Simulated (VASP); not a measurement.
# Hf12H (a cell with a defect): relaxation of the atoms with LDA

The system is Hf12H (a cell with a defect).

```
CELL_PARAMETERS angstrom
6.40000 0.00000 0.00000
-4.80000 8.31384 0.00000
0.00000 0.00000 5.06240
ATOMIC_POSITIONS crystal
Hf 0.00000 0.00000 0.00000
Hf 0.16667 0.22222 0.50000
Hf 0.00000 0.33333 0.00000
Hf 0.16667 0.55556 0.50000
Hf 0.00000 0.66667 0.00000
Hf 0.16667 0.88889 0.50000
Hf 0.50000 0.00000 0.00000
Hf 0.66667 0.22222 0.50000
Hf 0.50000 0.33333 0.00000
Hf 0.66667 0.55556 0.50000
Hf 0.50000 0.66667 0.00000
Hf 0.66667 0.88889 0.50000
H 0.32742 0.77577 0.76429
```

```json
{
  "Program": "VASP 6.6.1",
  "Task": "relaxation of the atoms",
  "Functional": "LDA",
  "Potentials or basis": "VASP PAW LDA potentials, release 64 (Hf_pv, H)",
  "Cutoff": "520 eV",
  "k mesh": "3 × 2 × 3",
  "Occupations": "fermi-dirac, width 0.05 eV",
  "Spin": "no spin polarisation",
  "Dipole correction": "no",
  "Further INCAR settings": "ALGO = Normal; EDIFF = 1e-06; IBRION = 2; EDIFFG = -0.08; NSW = 45"
}
```

```yaml
Energy_gained_by_relaxing: 6.2 meV/atom
Ionic_steps: 6
Pressure_after_relaxing: -6.8 GPa
Largest_force_after_relaxing: 0.062 eV/Å
Band_gap_on_the_k_mesh: zero (an odd number of electrons rules out a gap without spin polarisation)
```

Forces in eV/Å, atoms in the order of the input:
```
Hf   0.002 -0.014  0.023
Hf   0.016  0.038  0.046
Hf   0.016  0.016  0.007
Hf   0.004 -0.001  0.028
Hf  -0.008  0.004 -0.007
Hf  -0.004 -0.023  0.026
Hf  -0.006  0.012 -0.028
Hf  -0.020 -0.017  0.005
Hf  -0.015 -0.032 -0.038
Hf   0.001  0.010 -0.014
Hf   0.018  0.014 -0.023
Hf  -0.016 -0.013  0.014
H    0.013  0.007 -0.040
```

Stress tensor (GPa, compression positive):
```
-6.85  0.12 -0.06
 0.12 -6.77 -0.08
-0.06 -0.08 -6.89
```

Step by step:
| step | energy change (eV) | largest force (eV/Å) | pressure (GPa) |
| --- | --- | --- | --- |
| 1 | 0.0000 | 0.4436 | -6.87 |
| 2 | -0.0416 | 0.2838 | -6.91 |
| 3 | -0.0681 | 0.1524 | -6.89 |
| 4 | -0.0750 | 0.0939 | -6.88 |
| 5 | -0.0787 | 0.0986 | -6.84 |
| 6 | -0.0811 | 0.0616 | -6.83 |

Final structure:
```yaml
crystal:
  lattice:
    - [6.40000, 0.00000, 0.00000]
    - [-4.80000, 8.31384, 0.00000]
    - [0.00000, 0.00000, 5.06240]
  atoms:
    - { symbol: Hf, position: [0.00207, 0.00268, 0.00225] }
    - { symbol: Hf, position: [0.16468, 0.22073, 0.49645] }
    - { symbol: Hf, position: [0.99644, 0.33039, 0.00496] }
    - { symbol: Hf, position: [0.16239, 0.54929, 0.50558] }
    - { symbol: Hf, position: [0.99005, 0.66274, 0.00018] }
    - { symbol: Hf, position: [0.16211, 0.89353, 0.50651] }
    - { symbol: Hf, position: [0.50303, 0.00542, 0.99614] }
    - { symbol: Hf, position: [0.66969, 0.22469, 0.49587] }
    - { symbol: Hf, position: [0.50172, 0.33463, 0.00477] }
    - { symbol: Hf, position: [0.66407, 0.55304, 0.49886] }
    - { symbol: Hf, position: [0.50321, 0.66214, 0.99509] }
    - { symbol: Hf, position: [0.67777, 0.89312, 0.50118] }
    - { symbol: H, position: [0.33018, 0.77670, 0.75646] }
```

Levels at points of the mesh, in eV from the Fermi level:
```
           k point  band 56  band 57  band 58  band 59  band 60  band 61  band 62  band 63  band 64  band 65
(0.00, 0.00, 0.00)    -0.89    -0.76    -0.65     0.13     0.44     0.57     0.58     0.72     0.73     0.81
(0.00, 0.50, 0.00)    -0.77    -0.41    -0.27    -0.23    -0.01     0.15     0.45     0.52     0.67     0.77
```

Wall time 5.5 min on 2 MPI ranks on AMD EPYC 9R45 96-Core Processor (Zen 5), on a shared host, peak memory 0.35 GiB a rank.

Caveat: the k points lie up to 0.41 Å⁻¹ apart, too coarse for converged energies and pressures of a metal; spin-orbit coupling is left out, which moves the levels of the heavy elements; the relaxation stopped at a loose force limit of 0.08 eV/Å, so its end isn't a converged minimum.
